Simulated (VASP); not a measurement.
## TePt: single point with PBEsol

TePt:

```
Te Pt
1.0
     4.22778    0.00000    0.00000
    -2.11389    3.66136    0.00000
     0.00000    0.00000    5.52813
Te Pt
2 2
Direct
  0.33333 0.66667 0.25000
  0.66667 0.33333 0.75000
  0.00000 0.00000 0.00000
  0.00000 0.00000 0.50000
```

* Program: VASP 6.6.1
* Task: single point
* Functional: PBEsol
* Potentials or basis: VASP PAW PBE potentials, release 64 (Te, Pt)
* Cutoff: 500 eV
* k mesh: 6 × 6 × 4
* Occupations: fermi-dirac, width 0.05 eV
* Spin: no spin polarisation
* Dipole correction: no
* Further INCAR settings: ALGO = Normal; EDIFF = 1e-06; NBANDS = 24

```json
{
  "Pressure": "-0.2 GPa",
  "Band gap on the k mesh": "zero (bands 16 and 17 overlap by 1.42 eV)"
}
```

Levels at points of the mesh, in eV from the Fermi level:
```csv
k point,band 13,band 14,band 15,band 16,band 17,band 18,band 19,band 20
"(0.00, 0.00, 0.00)",-1.55,-1.55,0.36,0.74,1.68,1.73,2.29,2.29
"(0.50, 0.00, 0.00)",-2.48,-1.96,-1.78,-1.52,1.50,2.64,3.54,3.70
"(0.00, 0.00, 0.50)",-2.49,-2.49,1.09,1.09,1.09,1.09,4.07,4.07
"(0.50, 0.00, 0.50)",-2.86,-2.86,-0.35,-0.35,0.52,0.52,2.71,2.71
```

Run time: 25 s on 1 thread of Intel Xeon 8481C, with other jobs on the host, peak memory 0.21 GiB.

Caveat: the PAW data sets were made with another functional, which shifts forces and pressure a little; spin-orbit coupling is left out, which moves the levels of the heavy elements.
